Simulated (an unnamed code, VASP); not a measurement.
One calculation of PbF2, two programs

```
Pb F
1.0
     0.00000    3.01440    2.88075
     3.01440    0.00000    2.88075
     3.01440    3.01440    0.00000
Pb F
1 2
Direct
  0.00000 0.00000 0.00000
  0.25000 0.25000 0.25000
  0.75000 0.75000 0.75000
```

Change from the starting cell: strain +0.015 along x and y, -0.030 along z, atoms carried along.

Alike in both runs: task single point; functional PBE; dispersion D3(BJ); k mesh 8 × 8 × 8; occupations gaussian, width 0.05 eV; no spin polarisation.

|  | VASP | unnamed code |
| --- | --- | --- |
| version | VASP 6.6.1 | unnamed code |
| potentials or method | VASP PAW PBE potentials, release 64 (Pb_d, F) | scalar-relativistic, plane waves, PAW |
| plane-wave cutoff (eV) | 520 | 420 |
| valence electrons in the cell | 28 | 28 |

```csv
,VASP,unnamed code,unnamed code less VASP
gap on the k mesh at the Fermi level (eV),4.25,4.25,+0.004
least direct gap on the mesh (eV),4.51,4.52,+0.002
pressure (GPa),0.6,0.8,+0.21
"traceless stress, the component that is largest in VASP (GPa)",1.58,1.58,+0.003
```

Neither program's run includes spin-orbit coupling.

Cost of the runs:

- unnamed code: 3.1 s of wall time on 1 thread (processor not recorded), started by `dft run input.yaml --threads 1 --pin off --max-ram 1228MiB --backend cpu --events-out ev --progress --plain --runs-dir out`.

Each time is that of a single run on a host shared with other jobs, which can slow it. A time includes anything else that the run computed. The unnamed code was a development build.
